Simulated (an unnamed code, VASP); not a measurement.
**WSeS: VASP beside the unnamed code**

The input POSCAR:

```
WSeS
1.0
    3.2628301344      0.0000000000      0.0000000000
   -1.6314150672      2.8256937846      0.0000000000
    0.0000000000      0.0000000000     30.5333788144
W S Se
1 1 1
Direct
    0.0000000000      0.0000000000      0.2971836954
    0.3333333333      0.6666666667      0.3465573449
    0.6666666667      0.3333333333      0.2405371184
```

File INCAR.step1:

```
PREC = Accurate
ENCUT = 400
EDIFF = 1E-5
ISMEAR = -1
SIGMA = 0.02
LREAL = False
LASPH = True
NELM = 120
ALGO = Normal
ISIF = 2
LWAVE = True
LCHARG = False
LDIPOL = True
IDIPOL = 3
DIPOL = 0.5 0.5 0.295
NBANDS = 20
GGA = PE
GGA_COMPAT = False
NELMDL = -8
```

The input INCAR.step2:

```
PREC = Accurate
ENCUT = 400
EDIFF = 1E-6
ISMEAR = -1
SIGMA = 0.02
LREAL = False
LASPH = True
NELM = 120
ALGO = Normal
ISIF = 2
LWAVE = False
LCHARG = False
LDIPOL = True
IDIPOL = 3
DIPOL = 0.5 0.5 0.295
GGA = PE
LHFCALC = True
HFSCREEN = 0.2079
PRECFOCK = Normal
NBANDS = 20
ISTART = 1
GGA_COMPAT = False
```

File KPOINTS:

```
Automatic mesh
0
Gamma
  6 6 1
```

Input for the unnamed code:

```yaml
crystal:
  lattice:
    - [3.2628301344, 0.0, 0.0]
    - [-1.6314150672, 2.8256937846, 0.0]
    - [0.0, 0.0, 30.5333788144]
  atoms:
    - { symbol: W, position: [0.0, 0.0, 0.2971836954] }
    - { symbol: S, position: [0.3333333333, 0.6666666667, 0.3465573449] }
    - { symbol: Se, position: [0.6666666667, 0.3333333333, 0.2405371184] }
  periodic: [true, true, false]
kpoints:
  mp_grid: { grid: [6, 6, 1] }
hamiltonian:
  xc: hse06
scf:
  occupations: { method: fermi_dirac, width: 0.02 }
  n_extra_bands: 4
output:
  forces: true
  stress: true
  eigenvalues: true
  write_density: true
  write_potential: true
  elf: true
  volumetric_format: npy
```

Alike in both runs: task single point; functional HSE06; k mesh 6 × 6 × 1; occupations fermi-dirac, width 0.02 eV; no spin polarisation.

|  | VASP | unnamed code |
| --- | --- | --- |
| version | VASP 6.6.1 | unnamed code |
| potentials or method | VASP PAW PBE potentials, release 64 (W_sv, S, Se) | plane waves, PAW |
| plane-wave cutoff (eV) | 400 | 420 |
| valence electrons in the cell | 26 | 36 |

VASP gave:

| Quantity | Value |
| --- | --- |
| rms of the force components (eV/Å) | 0.162 |

Problem. Estimate the unnamed code's values.

Solution. rms of the force components (eV/Å): 0.153.

Atom by atom the forces differ by 0.023 eV/Å (rms over components). VASP's potentials hold 26 valence electrons a cell and the unnamed code's 36, so a difference there can come from the potentials and not from the codes. The unnamed code's warnings: filled band counts differ across k points, stress exchange threshold loose, stress scf threshold loose.

The k mesh is coarse, so the values compare programs but aren't converged. Spin-orbit coupling is off throughout.

Time and hardware:

|  | VASP | unnamed code |
| --- | --- | --- |
| wall time | not given | 50 s |
| run on | 1 core | 4 threads |
| processor | Intel Xeon 8259CL | Arm Neoverse V2 |
| launch command | `mpirun -np 1 vasp_std > vasp.out` | `dft run input.yaml --threads 4 --pin off --max-ram 7372MiB --backend cpu --events-out ev --progress --plain --runs-dir out` |

Each time is that of a single run on a shared host, so it is rough. A time includes anything else that the run computed. The unnamed code was a development build.
